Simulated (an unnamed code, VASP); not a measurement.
## Two plane-wave programs on KBr

INCAR

```
PREC = Accurate
ENCUT = 500
EDIFF = 1E-7
ISMEAR = 0
SIGMA = 0.02
LREAL = F
LASPH = T
NELM = 120
ALGO = Normal
ISIF = 3
LWAVE = F
LCHARG = F
GGA = CA
IBRION = 2
NSW = 100
EDIFFG = -0.005
GGA_COMPAT = F
NELMIN = 4
```

The input KPOINTS:

```
regular mesh
0
Gamma
  6 6 6
```

POSCAR

```
KBr
1.0
    0.0000000000      3.1871868195      3.1871868195
    3.1871868195      0.0000000000      3.1871868195
    3.1871868195      3.1871868195      0.0000000000
K Br
1 1
Direct
    0.0000000000      0.0000000000      0.0000000000
    0.5000000000      0.5000000000      0.5000000000
```

Input for the unnamed code:

```yaml
crystal:
  lattice:
    - [0.0, 3.1871868195, 3.1871868195]
    - [3.1871868195, 0.0, 3.1871868195]
    - [3.1871868195, 3.1871868195, 0.0]
  atoms:
    - { symbol: K, position: [0.0, 0.0, 0.0] }
    - { symbol: Br, position: [0.5, 0.5, 0.5] }
basis:
  ecutwfc: 420
kpoints:
  mp_grid: { grid: [6, 6, 6] }
hamiltonian:
  xc: lda
scf:
  occupations: { method: gaussian, width: 0.02 }
output:
  forces: true
  stress: true
  eigenvalues: true
relax:
  adjacent_minimum: "off"
  f_tol: 0.005
  max_steps: 80
  cell: { stress_tol: 0.05 }
```

Alike in both runs: task relaxation of cell and atoms; functional LDA; k mesh 6 × 6 × 6; occupations gaussian, width 0.02 eV; no spin polarisation.

|  | VASP | unnamed code |
| --- | --- | --- |
| version | VASP 6.6.1 | unnamed code |
| potentials or method | VASP PAW LDA potentials, release 64 (K_sv, Br) | scalar-relativistic, plane waves, PAW |
| plane-wave cutoff (eV) | 500 | 420 |
| valence electrons in the cell | 16 | 16 |

The unnamed code gave:

```
gap on the k mesh at the Fermi level, each at its own relaxed structure (eV)  : 4.32
relaxed volume (Å³/atom)                                                      : 32.38
relaxed length of the cell vector where the two differ most in proportion (Å) : 4.507
```

Q: Estimate VASP's values.

A: gap on the k mesh at the Fermi level, each at its own relaxed structure (eV): 4.32; relaxed volume (Å³/atom): 32.44; relaxed length of the cell vector where the two differ most in proportion (Å): 4.510.

LDA's correlation is that of Perdew and Zunger in VASP and of Perdew and Wang (1992) in the unnamed code.

Cost of the runs:

|  | unnamed code | VASP |
| --- | --- | --- |
| wall time | 1.4 s | not given |
| run on | 4 threads | 1 core |
| processor | Arm Neoverse N1 | Intel Xeon 8481C |
| launch command | `dft run input.yaml --threads 4 --pin off --max-ram 12288MiB --backend cpu --events-out ev --progress --plain --runs-dir out` | `mpirun -np 1 vasp_std > vasp.out` |

Each time is that of a single run on a shared host, so it is rough. The unnamed code's time covers its whole relaxation, of 2 steps. The unnamed code was a development build.
